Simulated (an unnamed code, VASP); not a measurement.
Two plane-wave programs on Mn

Contents of INCAR:

```
SYSTEM = Mn
PREC = Accurate ; ENCUT = 500
EDIFF = 1E-7 ; ISMEAR = 0
SIGMA = 0.1 ; LREAL = .False.
LASPH = .True. ; NELM = 200
ALGO = Normal ; ISIF = 3
LWAVE = .False. ; LCHARG = .False.
ISPIN = 2 ; MAGMOM = 1.11
LORBIT = 11 ; LMAXMIX = 4
GGA = PS ; IBRION = 2
NSW = 80 ; EDIFFG = -0.05
GGA_COMPAT = .False. ; NELMIN = 4
```

KPOINTS

```
Automatic mesh
0
Gamma
  10 10 10
  0 0 0
```

Contents of POSCAR:

```
Mn
1.0
   -1.4576193891      1.4576193891      1.4576193891
    1.4576193891     -1.4576193891      1.4576193891
    1.4576193891      1.4576193891     -1.4576193891
Mn
1
Direct
    0.0000000000      0.0000000000      0.0000000000
```

Input for the unnamed code:

```yaml
crystal:
  lattice:
    - [-1.4576193891, 1.4576193891, 1.4576193891]
    - [1.4576193891, -1.4576193891, 1.4576193891]
    - [1.4576193891, 1.4576193891, -1.4576193891]
  atoms:
    - { symbol: Mn, position: [0.0, 0.0, 0.0], spin: 1.11 }
basis:
  ecutwfc: 420
kpoints:
  mp_grid: { grid: [10, 10, 10] }
hamiltonian:
  xc: pbesol
scf:
  occupations: { method: gaussian, width: 0.1 }
output:
  forces: true
  stress: true
  eigenvalues: true
  populations: true
magnetization:
  spin_polarized: true
relax:
  adjacent_minimum: "off"
  f_tol: 0.05
  max_steps: 60
  cell: { stress_tol: 0.5 }
```

Alike in both runs: task relaxation of cell and atoms; functional PBEsol; k mesh 10 × 10 × 10; occupations gaussian, width 0.1 eV; collinear spin.

|  | VASP | unnamed code |
| --- | --- | --- |
| version | VASP 6.6.1 | unnamed code |
| potentials or method | VASP PAW PBE potentials, release 64 (Mn_pv), cutoff 500 eV | scalar-relativistic, plane waves, PAW |
| valence electrons in the cell | 13 | 15 |

```csv
,VASP,unnamed code,unnamed code less VASP
"gap on the k mesh at the Fermi level, each at its own relaxed structure (eV)",none,none,-
net moment per atom (μB),0.00,0.45,+0.447
size of the moment on the site where the two differ most (μB),0.00,0.44,+0.441
relaxed volume (Å³/atom),10.39,10.43,+0.039
relaxed cell length with the largest relative difference (Å),2.381,2.384,+0.0030
```

The net moments are unlike, so the other rows may belong to different states. VASP's potentials were made for PBE, not for PBEsol. Site moments also hang on the region over which each program counts them. A gap of «none» marks a metal or a gap that the smearing closes. VASP's potentials hold 13 valence electrons a cell and the unnamed code's 15, so a difference there can come from the potentials and not from the codes.

Noted on VASP's run: the volume moved by over 15 %.

Time and hardware:

- unnamed code: 6.5 s of wall time on 1 thread of an Arm Neoverse V2, started by `dft run input.yaml --threads 1 --pin off --max-ram 2560MiB --backend cpu --events-out ev --progress --plain --runs-dir out`.

Each run was timed once on a host shared with other jobs, which can slow it. The unnamed code's time covers its whole relaxation, of 5 steps. The unnamed code was a development build.
